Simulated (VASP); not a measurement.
# AcSe (P4_2/mmc) in VASP: further runs, part 2 of 2

VASP 6.6.1.

## (3) Relaxation of shape and atoms at fixed volume, PBEsol

INCAR reads:

```
SYSTEM = AcSe
ALGO = Normal
EDIFF = 1E-6
EDIFFG = -0.01
ENCUT = 600
GGA = PS
IBRION = 2
ISIF = 4
ISMEAR = 0
LASPH = .True.
LCHARG = .False.
LREAL = .False.
LWAVE = .False.
NELM = 100
NSW = 60
PREC = Accurate
SIGMA = 0.05
```

KPOINTS reads:

```
k-points
0
Gamma
  8 8 4
  0 0 0
```

POSCAR reads:

```
AcSe
1.0
    4.6662270763      0.0000000000      0.0000000000
    0.0000000000      4.6662270763      0.0000000000
    0.0000000000      0.0000000000      7.7073233683
Ac Se
2 2
Direct
    0.0000000000      0.5000000000      0.0000000000
    0.5000000000      0.0000000000      0.5000000000
    0.0000000000      0.0000000000      0.2500000000
    0.0000000000      0.0000000000      0.7500000000
```

Potentials or basis: VASP PAW PBE potentials, release 64 (Ac, Se).

The run is started by

```sh
cat potpaw_PBE.64/Ac/POTCAR potpaw_PBE.64/Se/POTCAR > POTCAR
mpirun -np 1 vasp_std > vasp.out
```

OUTCAR:

```text
SYSTEM = AcSe
   EDIFF = 1E-6
   EDIFFG = -0.01
   ENCUT = 600
   GGA = PS
   IBRION = 2
   ISIF = 4
   ISMEAR = 0
   LASPH = .True.
   LREAL = .False.
   NELM = 100
   NSW = 60
   PREC = Accurate

 ion  position               nearest neighbor table
   1  0.000  0.500  0.000-   3 3.03   4 3.03   3 3.03   4 3.03
   2  0.500  0.000  0.500-   3 3.03   4 3.03   3 3.03   4 3.03
   3  0.000  0.000  0.250-   1 3.03   2 3.03   1 3.03   2 3.03
   4  0.000  0.000  0.750-   1 3.03   2 3.03   1 3.03   2 3.03

  LATTYP: Found a simple tetragonal cell.
 ALAT       =     4.6662270763
 C/A-ratio  =     1.6517248823

  Lattice vectors:

 A1 = (   4.6662270763,   0.0000000000,   0.0000000000)
 A2 = (   0.0000000000,   4.6662270763,   0.0000000000)
 A3 = (   0.0000000000,   0.0000000000,   7.7073233683)

Analysis of symmetry for initial positions (statically):
=====================================================================
 Subroutine PRICEL returns:
 Original cell was already a primitive cell.

 Routine SETGRP: Setting up the symmetry group for a
 simple tetragonal supercell.

 Subroutine GETGRP returns: Found 16 space group operations
[... 174 lines left out ...]

------------------------ aborting loop because EDIFF is reached ----------------------------------------

  FORCE on cell =-STRESS in cart. coord.  units (eV):
  Direction    XX          YY          ZZ          XY          YZ          ZX
  --------------------------------------------------------------------------------------
  -------------------------------------------------------------------------------------
  Total       -0.5161017     -0.5161017      0.3377323      0.0000000      0.0000000      0.0000000
  in kB       -4.9273178     -4.9273178      3.2243922      0.0000000      0.0000000      0.0000000
  external PRESSURE =      -2.2100812 kB  Pullay stress =       0.0000000 kB
[... 63 lines left out ...]
--------------------------------------- Ionic step        3  -------------------------------------------

 number of electron      34.0000002 magnetization

 Free energy of the ion-electron system (eV)
  ---------------------------------------------------
  ext. energy  EPLUGINS =         0.00000000
  ---------------------------------------------------
  free energy    TOTEN  =       -22.21513035 eV

  energy without entropy =      -22.21158519  energy(sigma->0) =      -22.21335777

 E-fermi :   4.3211     XC(G=0):  -8.4798

 val. band max:        4.3203606167   @ k =   0.2500   0.0000   0.2500
 cond. band min:       4.3637526026   @ k =   0.5000   0.2500   0.5000
 fundamental gap:      0.0433919859
 Fermi energy:         4.3210816327

 k-point     1 :       0.0000    0.0000    0.0000
  band No.  band energies     occupation
      1     -31.8943      2.00000
      2     -31.8882      2.00000
      3     -12.3229      2.00000
      4     -11.6646      2.00000
      5     -11.6646      2.00000
      6     -11.6553      2.00000
[... 565 lines left out ...]
     20       5.7297      0.00000
     21       5.8495      0.00000

 [... further k-points ...]
[... 5 lines left out ...]
  --------------------------------------------------------------------------------------
  -------------------------------------------------------------------------------------
  Total       -0.4506635     -0.4506635     -0.4731935      0.0000000      0.0000000      0.0000000
  in kB       -4.3025669     -4.3025669     -4.5176655      0.0000000      0.0000000      0.0000000
  external PRESSURE =      -4.3742664 kB  Pullay stress =       0.0000000 kB
[... 19 lines left out ...]
  FREE ENERGIE OF THE ION-ELECTRON SYSTEM (eV)
  ---------------------------------------------------
  free  energy   TOTEN  =       -22.2151303542 eV

  energy  without entropy=      -22.2115851884  energy(sigma->0) =      -22.21335777

 reached required accuracy - stopping structural energy minimisation
```

It took 4.2 min on 1 thread of Intel Xeon Platinum 8488C (Sapphire Rapids), shared host; peak memory 0.46 GiB.

Results:

```
Free energy               : -22.2151 eV
Energy gained by relaxing : 2.2 meV/atom
Ionic steps               : 3
Pressure after relaxing   : -0.4 GPa
Band gap on the k mesh    : zero (bands 17 and 18 overlap by 1.38 eV)
```

The path:
| step | energy change (eV) | largest force (eV/Å) | pressure (GPa) | volume (Å³) |
| --- | --- | --- | --- | --- |
| 1 | 0.0000 | 0.0000 | -0.22 | 167.82 |
| 2 | -0.0049 | 0.0000 | -0.30 | 167.82 |
| 3 | -0.0088 | 0.0000 | -0.44 | 167.82 |

Final structure:
```yaml
crystal:
  lattice:
    - [4.61659, 0.00000, 0.00000]
    - [0.00000, 4.61659, 0.00000]
    - [0.00000, 0.00000, 7.87395]
  atoms:
    - { symbol: Ac, position: [0.00000, 0.50000, 0.00000] }
    - { symbol: Ac, position: [0.50000, 0.00000, 0.50000] }
    - { symbol: Se, position: [0.00000, 0.00000, 0.25000] }
    - { symbol: Se, position: [0.00000, 0.00000, 0.75000] }
```

Caveat: the PAW data sets were made with another functional, which shifts forces and pressure a little; spin-orbit coupling is left out, which moves the levels of the heavy elements.

## (4) Single point, PBEsol

This run uses another cell than the first one, of 43.35 Å³/atom.

INCAR reads:

```
  PREC = Accurate
  ENCUT = 520
  EDIFF = 1E-7
  ISMEAR = 0
  SIGMA = 0.05
  LREAL = False
  LASPH = True
  NELM = 100
  ALGO = Normal
  ISIF = 2
  LWAVE = False
  LCHARG = False
  GGA = PS
  NBANDS = 25
```

KPOINTS reads:

```
regular mesh
0
Gamma
  4 4 4
```

POSCAR reads:

```
AcSe
1.0
    5.1836355574      0.0000000000      0.0000000000
    0.0000000000      5.1836355574      0.0000000000
    0.0000000000      0.0000000000      6.4536384165
Ac Se
2 2
Direct
    0.0000000000      0.5000000000      0.0000000000
    0.5000000000      0.0000000000      0.5000000000
    0.0000000000      0.0000000000      0.2500000000
    0.0000000000      0.0000000000      0.7500000000
```

The run is started by

```sh
cat potpaw_PBE.64/Ac/POTCAR potpaw_PBE.64/Se/POTCAR > POTCAR
mpirun -np 1 vasp_std > vasp.out
```

Wall time 72 s (1 thread of Intel Xeon Platinum 8488C (Sapphire Rapids), shared host); peak memory 0.29 GiB.

It converged, with:

```yaml
Free_energy: -21.1749 eV
Pressure: -0.2 GPa
Band_gap_on_the_k_mesh: zero (bands 17 and 18 overlap by 0.94 eV)
```

Stress tensor (GPa, compression positive):
```
-3.18  0.00  0.00
 0.00 -3.18  0.00
 0.00  0.00  5.88
```

Levels at points of the mesh, in eV from the Fermi level:
```csv
k point,band 14,band 15,band 16,band 17,band 18,band 19,band 20,band 21
"(0.00, 0.00, 0.00)",-2.58,-2.58,-1.88,0.05,0.13,1.40,2.27,2.50
"(0.50, 0.00, 0.00)",-2.89,-2.39,-0.34,-0.25,0.51,0.92,1.15,1.51
"(0.50, 0.50, 0.00)",-2.18,-2.18,-0.50,-0.24,0.65,0.65,0.83,2.96
"(0.00, 0.00, 0.50)",-3.17,-2.20,-2.20,-0.78,-0.78,1.83,1.83,1.98
"(0.50, 0.00, 0.50)",-2.89,-2.30,-2.04,-0.43,0.52,1.55,1.77,1.85
"(0.50, 0.50, 0.50)",-3.23,-2.44,-2.44,0.16,0.16,1.88,1.88,1.97
```

Caveat: the stress differs along the axes, from -3 to 6 GPa; the PAW data sets were made with another functional, which shifts forces and pressure a little; spin-orbit coupling is left out, which moves the levels of the heavy elements.

## (5) Single point, PBEsol

This run uses another cell than the first one, of 41.48 Å³/atom.

INCAR reads:

```
SYSTEM = AcSe
PREC = Accurate
ENCUT = 520
EDIFF = 1E-7
ISMEAR = 0
SIGMA = 0.05
LREAL = .FALSE.
LASPH = .TRUE.
NELM = 100
ALGO = Normal
ISIF = 2
LWAVE = .FALSE.
LCHARG = .FALSE.
GGA = PS
NBANDS = 25
```

KPOINTS reads:

```
Automatic mesh
0
G
  8 8 4
  0 0 0
```

POSCAR reads:

```
AcSe
1.0
    4.6018475553      0.0000000000      0.0000000000
    0.0000000000      4.6018475553      0.0000000000
    0.0000000000      0.0000000000      7.8350725606
Ac Se
2 2
Direct
    0.0000000000      0.5000000000      0.0000000000
    0.5000000000      0.0000000000      0.5000000000
    0.0000000000      0.0000000000      0.2500000000
    0.0000000000      0.0000000000      0.7500000000
```

The run is started by

```sh
cat potpaw_PBE.64/Ac/POTCAR potpaw_PBE.64/Se/POTCAR > POTCAR
mpirun -np 1 vasp_std > vasp.out
```

Wall time 2.1 min (1 thread of Intel Xeon Platinum 8488C (Sapphire Rapids), shared host); peak memory 0.38 GiB.

The run converged. Its results:

| Property | Result |
| --- | --- |
| Free energy | -22.2175 eV |
| Pressure | 0.0 GPa |
| Band gap on the k mesh | zero (bands 17 and 18 overlap by 1.39 eV) |

Stress tensor (GPa, compression positive):
```
-0.01  0.00  0.00
 0.00 -0.01  0.00
 0.00  0.00  0.13
```

Levels at points of the mesh, in eV from the Fermi level:
```
           k point  band 13  band 14  band 15  band 16  band 17  band 18  band 19  band 20  band 21  band 22
(0.00, 0.00, 0.00)    -3.99    -2.79    -2.79    -2.50    -1.88    -0.63     0.27     1.59     1.95     2.43
(0.50, 0.00, 0.00)    -3.82    -3.36    -3.03    -3.01    -0.49     0.77     1.41     1.48     1.64     1.90
(0.50, 0.50, 0.00)    -3.54    -3.12    -2.97    -2.97    -0.70     0.64     0.64     1.15     2.75     2.93
(0.00, 0.00, 0.50)    -3.94    -3.94    -2.85    -2.85    -1.22    -1.22     0.80     0.80     2.73     2.73
(0.50, 0.00, 0.50)    -4.03    -3.34    -2.92    -2.63    -0.50     1.05     1.13     1.68     1.71     1.86
(0.50, 0.50, 0.50)    -3.65    -3.65    -3.30    -3.30    -0.03    -0.03     1.25     1.25     2.81     2.81
```

Caveat: the PAW data sets were made with another functional, which shifts forces and pressure a little; spin-orbit coupling is left out, which moves the levels of the heavy elements.

## (6) The runs side by side

| task | cell | k mesh | cutoff (eV) | gap on the mesh (eV) | pressure (GPa) |
| --- | --- | --- | --- | --- | --- |
| single point | a = 4.619, b = 4.619, c = 7.865 Å, 4 atoms | 8 × 8 × 4 | 520 | none | -0.4 |
| relaxation of shape and atoms at fixed volume | relaxed from a = 4.666, b = 4.666, c = 7.707 Å, 4 atoms | 8 × 8 × 4 | 600 | none | -0.4 |
| single point | a = 5.184, b = 5.184, c = 6.454 Å, 4 atoms | 4 × 4 × 4 | 520 | none | -0.2 |
| single point | a = 4.602, b = 4.602, c = 7.835 Å, 4 atoms | 8 × 8 × 4 | 520 | none | 0.0 |

Alike in all rows: level PBEsol; potentials or basis VASP PAW PBE potentials, release 64 (Ac, Se); no spin polarisation; smearing gaussian 0.05 eV.

Caveats: the PAW data sets were made with another functional, which shifts forces and pressure a little; spin-orbit coupling is left out, which moves the levels of the heavy elements; the stress differs along the axes, from -3 to 6 GPa (at least some runs).

Total energies depend on the potentials used, so only differences within one code and one set of settings carry meaning.

The gap in the log of VASP goes by the Fermi energy; the results here count the filled bands.